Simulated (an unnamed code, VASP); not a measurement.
Two plane-wave programs on As

File POSCAR:

```
As
1.0
    1.8553776084      1.0712027616      3.4665688483
   -1.8553776084      1.0712027616      3.4665688483
    0.0000000000     -2.1424055233      3.4665688483
As
2
Direct
    0.2260000000      0.2260000000      0.2260000000
    0.7740000000      0.7740000000      0.7740000000
```

INCAR.step1

```
PREC = Accurate ; ENCUT = 520
EDIFF = 1E-5 ; ISMEAR = -1
SIGMA = 0.05 ; LREAL = F
LASPH = T ; NELM = 60
ALGO = Normal ; ISIF = 2
LWAVE = T ; NBANDS = 12
GGA = PE
```

File INCAR.step2:

```
PREC = Accurate ; ENCUT = 520
EDIFF = 1E-6 ; ISMEAR = -1
SIGMA = 0.05 ; LREAL = F
LASPH = T ; NELM = 60
ALGO = Normal ; ISIF = 2
LWAVE = F ; LCHARG = T
GGA = PE ; LHFCALC = T
AEXX = 0.25 ; PRECFOCK = Normal
LELF = T ; LVHAR = T
NBANDS = 12 ; ISTART = 1
```

KPOINTS

```
Automatic mesh
0
Gamma
  6 6 6
```

Contents of input:

```
crystal:
  lattice:
    - [1.8553776084, 1.0712027616, 3.4665688483]
    - [-1.8553776084, 1.0712027616, 3.4665688483]
    - [0.0, -2.1424055233, 3.4665688483]
  atoms:
    - { symbol: As, position: [0.226, 0.226, 0.226] }
    - { symbol: As, position: [0.774, 0.774, 0.774] }
hamiltonian:
  xc: pbe0
  pseudopotentials: { kind: paw }
kpoints:
  mp_grid: { grid: [6, 6, 6] }
scf:
  occupations: { method: fermi_dirac, width: 0.05 }
output:
  forces: true
  stress: true
  eigenvalues: true
  write_density: true
  write_potential: true
  elf: true
  volumetric_format: npy
```

Alike in both runs: task single point; functional PBE0; k mesh 6 × 6 × 6; occupations fermi-dirac, width 0.05 eV; no spin polarisation.

```csv
,VASP,unnamed code
version,VASP 6.6.1,unnamed code
potentials or method,"VASP PAW PBE potentials, release 64 (As)",unnamed-code PAW
plane-wave cutoff (eV),520,420
valence electrons in the cell,10,30
```

```csv
,VASP,unnamed code,unnamed code less VASP
gap on the k mesh at the Fermi level (eV),none,none,-
pressure (GPa),4.1,4.5,+0.36
"traceless stress, the component that is largest in VASP (GPa)",-0.58,-0.61,-0.026
rms of the force components (eV/Å),0.176,0.169,-0.0069
```

Atom by atom the forces differ by 0.007 eV/Å (rms over components). A gap of «none» marks a metal or a gap that the smearing closes. The functional is the same, so the differences come from potentials, cutoffs and numerics. VASP's potentials hold 10 valence electrons a cell and the unnamed code's 30, so a difference there can come from the potentials and not from the codes.

How long it took:

- unnamed code: 25 s of wall time on 1 NVIDIA H100 GPU, with 2 threads of an AMD EPYC 7R13 (Zen 3).

Each run was timed once on a shared host, so it is rough. A time includes anything else that the run computed. The unnamed code was a development build.
